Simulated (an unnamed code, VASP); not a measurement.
Two plane-wave programs on Al3Ni2

```
Al Ni
1.0
     4.20330    0.00000    0.00000
    -2.10165    3.64016    0.00000
     0.00000    0.00000    5.10244
Al Ni
3 2
Direct
  0.00000 0.00000 0.00000
  0.33333 0.66667 0.64778
  0.66667 0.33333 0.35222
  0.33333 0.66667 0.14557
  0.66667 0.33333 0.85443
```

Change from the starting cell: strain +0.050 along x and y, +0.050 along z, atoms carried along.

Alike in both runs: task single point; functional PBEsol; k mesh 12 × 12 × 10; occupations gaussian, width 0.15 eV; no spin polarisation.

|  | VASP | unnamed code |
| --- | --- | --- |
| version | VASP 6.6.1 | unnamed code |
| potentials or method | VASP PAW PBE potentials, release 64 (Al, Ni) | scalar-relativistic, plane waves, PAW |
| plane-wave cutoff (eV) | 520 | 420 |
| valence electrons in the cell | 29 | 45 |

|  | VASP | unnamed code | unnamed code less VASP |
| --- | --- | --- | --- |
| gap on the k mesh at the Fermi level (eV) | none | none | - |
| pressure (GPa) | -15.8 | -15.3 | +0.53 |
| traceless stress, the component that is largest in VASP (GPa) | -0.70 | -0.73 | -0.026 |
| rms of the force components (eV/Å) | 0.076 | 0.078 | +0.0022 |

VASP's potentials were made for PBE, not for PBEsol. Atom by atom the forces differ by 0.004 eV/Å (rms over components). A gap of «none» marks a metal or a gap that the smearing closes. With one functional, cell and mesh, what is left measures potentials, basis and numerics. VASP's potentials hold 29 valence electrons a cell and the unnamed code's 45, so a difference there can come from the potentials and not from the codes.

How long it took:

|  | VASP | unnamed code |
| --- | --- | --- |
| wall time | not given | 10 s |
| run on | 1 core | 2 threads |
| processor | Intel Xeon Platinum 8259CL (Skylake/Cascade Lake) | Intel Xeon Platinum 8375C (Ice Lake) |
| launch command | `mpirun -np 1 vasp_std > vasp.out` | `dft run input.yaml --threads 2 --pin off --max-ram 5120MiB --backend cpu --events-out ev --progress --plain --runs-dir out` |

Each run was timed once on a host shared with other jobs, which can slow it. A time includes anything else that the run computed. The unnamed code was a development build. These times show the scale of the cost.
